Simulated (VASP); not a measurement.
Set up this calculation in VASP 6.6.1, as the native input.

```yaml
Task: single point
Functional: PBE
Potentials_or_basis: VASP PAW PBE potentials, release 64 (Mg, Se)
Cutoff: 600 eV
k_mesh: 4 × 4 × 4
Occupations: gaussian, width 0.01 eV
Spin: no spin polarisation
Dipole_correction: no
Further_INCAR_settings: ALGO = Normal; EDIFF = 1e-06; NBANDS = 11
```

The structure of MgSe lies in POSCAR:

```
MgSe
1.0
    0.0349227094      2.9787287807      2.9787287807
    2.9787287807      0.0349227094      2.9787287807
    2.9787287807      2.9787287807      0.0349227094
Mg Se
1 1
Direct
    0.0011017128      0.0011017128      0.0011017128
    0.2488982872      0.2488982872      0.2488982872
```

This cell differs from its parent crystal: epitaxial 111 strain -1.0%.

The input as run:

INCAR

```
PREC = Accurate ; ENCUT = 600
EDIFF = 1E-6 ; ISMEAR = 0
SIGMA = 0.01 ; LREAL = F
LASPH = T ; NELM = 120
ALGO = Normal ; ISIF = 2
LWAVE = F ; LCHARG = F
GGA = PE ; NBANDS = 11
GGA_COMPAT = F
```

KPOINTS

```
Automatic mesh
0
Gamma
  4 4 4
```

Potentials or basis: VASP PAW PBE potentials, release 64 (Mg, Se).

Command:

```bash
$ cat potpaw_PBE.64/Mg/POTCAR potpaw_PBE.64/Se/POTCAR > POTCAR
$ mpirun -np 1 vasp_std > vasp.out
```

It gave:

| Item | Value |
| --- | --- |
| Pressure | 1.8 GPa |
| Largest force | 0.003 eV/Å |
| Band gap on the k mesh | 2.65 eV, direct |

Caveat: the k points lie up to 0.46 Å⁻¹ apart; the cell differs from its parent crystal (epitaxial 111 strain -1.0%).

Wall time 6.2 s on 1 thread of Intel(R) Xeon(R) 6975P-C (Granite Rapids) (shared host), peak memory 0.2 GiB.
